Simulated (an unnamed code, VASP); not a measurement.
**Two plane-wave programs on Mo**

```xyz
5
Lattice="2.7286 0.0000 0.0000 -0.9095 2.5725 0.0000 0.0000 0.0000 24.9115" Properties=species:S:1:pos:R:3 pbc="T T T"
Mo    0.0000    0.0000    8.0000
Mo    0.9095    1.2863   10.2279
Mo    0.0000    0.0000   12.4558
Mo    0.9095    1.2863   14.6836
Mo    0.0000    0.0000   16.9115
```

Alike in both runs: task single point; functional r2SCAN; k mesh 13 × 13 × 1; occupations fermi-dirac, width 0.08 eV; no spin polarisation.

```csv
,VASP,unnamed code
version,VASP 6.6.1,unnamed code
potentials or method,"VASP PAW PBE potentials, release 64 (Mo_sv)","PAW with the unnamed code's default frozen-core files, scalar-relativistic"
plane-wave cutoff (eV),520,500
valence electrons in the cell,70,70
```

The unnamed code gave:

| Item | Value |
| --- | --- |
| rms of the force components (eV/Å) | 0.361 |

Question: Which values does VASP return?

Answer: rms of the force components (eV/Å): 0.351.

VASP's potentials were made for PBE, not for r2SCAN. Atom by atom the forces differ by 0.017 eV/Å (rms over components).

Cost of the runs:

|  | VASP | unnamed code |
| --- | --- | --- |
| wall time | not given | 40 s |
| run on | 1 core | 2 threads |
| processor | Intel Xeon 6975P-C (Granite Rapids) | Intel Xeon Platinum 8488C (Sapphire Rapids) |
| launch command | `mpirun -np 1 vasp_std > vasp.out` | `dft run input.yaml --threads 2 --pin off --max-ram 4096MiB --backend cpu --events-out ev --progress --plain --runs-dir out` |

Each time is that of a single run on a host shared with other jobs, which can slow it. A time includes anything else that the run computed. The unnamed code was a development build.
